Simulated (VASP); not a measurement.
A run of VASP 6.6.1:

The input INCAR:

```
PREC = Accurate
ENCUT = 520
EDIFF = 1E-6
ISMEAR = 0
SIGMA = 0.1
LREAL = False
LASPH = True
NELM = 100
ALGO = Normal
ISIF = 2
LWAVE = False
LCHARG = False
GGA = PE
NBANDS = 52
```

Contents of KPOINTS:

```
regular mesh
0
Gamma
  8 8 8
```

Contents of POSCAR:

```
LiSc2F8
1.0
    5.0298595550      0.0000000000      0.0000000000
    0.0000000000      5.0298595550      0.0000000000
    0.0000000000      0.0000000000      5.2748077688
Li Sc F
1 2 8
Direct
    0.0000000000      0.0000000000      0.5000000000
    0.0000000000      0.5000000000      0.0000000000
    0.5000000000      0.0000000000      0.0000000000
    0.2451330625      0.2451330625      0.2281015548
    0.7548669375      0.7548669375      0.2281015548
    0.7548669375      0.2451330625      0.7718984452
    0.2451330625      0.7548669375      0.7718984452
    0.2451330625      0.2451330625      0.7718984452
    0.7548669375      0.7548669375      0.7718984452
    0.7548669375      0.2451330625      0.2281015548
    0.2451330625      0.7548669375      0.2281015548
```

Potentials or basis: VASP PAW PBE potentials, release 64 (Li_sv, Sc_sv, F).

Command:

```sh
$ cat potpaw_PBE.64/Li_sv/POTCAR potpaw_PBE.64/Sc_sv/POTCAR potpaw_PBE.64/F/POTCAR > POTCAR
$ mpirun -np 1 vasp_std > vasp.out
```

Hardware: 1 thread of Intel Xeon 8481C, with other jobs on the host.

**Question.** How long does it take, and how much memory?

**Answer.** Run time: 17 min on 1 thread of Intel Xeon 8481C, on a shared host, peak memory 0.51 GiB. Counts: scf iterations 15, k points 75.
